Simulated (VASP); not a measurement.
**MgSe: single point with PBE+D3(BJ)**

MgSe:

```
Mg Se
1.0
     0.00000    2.96893    2.96893
     2.96893    0.00000    2.96893
     2.96893    2.96893    0.00000
Mg Se
1 1
Direct
  0.00000 0.00000 0.00000
  0.25000 0.25000 0.25000
```

* Program: VASP 6.6.1
* Task: single point
* Functional: PBE
* Dispersion: D3(BJ)
* Potentials or basis: VASP PAW PBE potentials, release 64 (Mg, Se)
* Cutoff: 600 eV
* k mesh: 4 × 4 × 4
* Occupations: gaussian, width 0.1 eV
* Spin: no spin polarisation
* Dipole correction: no
* Further INCAR settings: ALGO = Normal; EDIFF = 1e-06; NBANDS = 11

```yaml
Pressure: -0.5 GPa
Band_gap_on_the_k_mesh: 2.65 eV, direct
Dispersion_energy_per_atom: -0.282 eV
```

Levels at points of the mesh, in eV from the valence-band top:
```
           k point  band 1  band 2  band 3  band 4  band 5  band 6  band 7  band 8  band 9
(0.00, 0.00, 0.00)  -11.61    0.00    0.00    0.00    2.65    7.12    7.12    7.12   10.29
(0.50, 0.00, 0.00)  -11.05   -3.22   -0.37   -0.37    4.23    6.93    6.93    8.20   11.60
(0.50, 0.50, 0.00)  -10.86   -2.95   -1.11   -1.11    3.42    4.89   10.75   11.30   11.30
```

It took 11 s on 1 thread of Intel Xeon 8259CL (shared host), peak memory 0.21 GiB.

Caveat: the k points lie up to 0.46 Å⁻¹ apart. A hybrid or GW would open this gap; PBE tends to underestimate it.
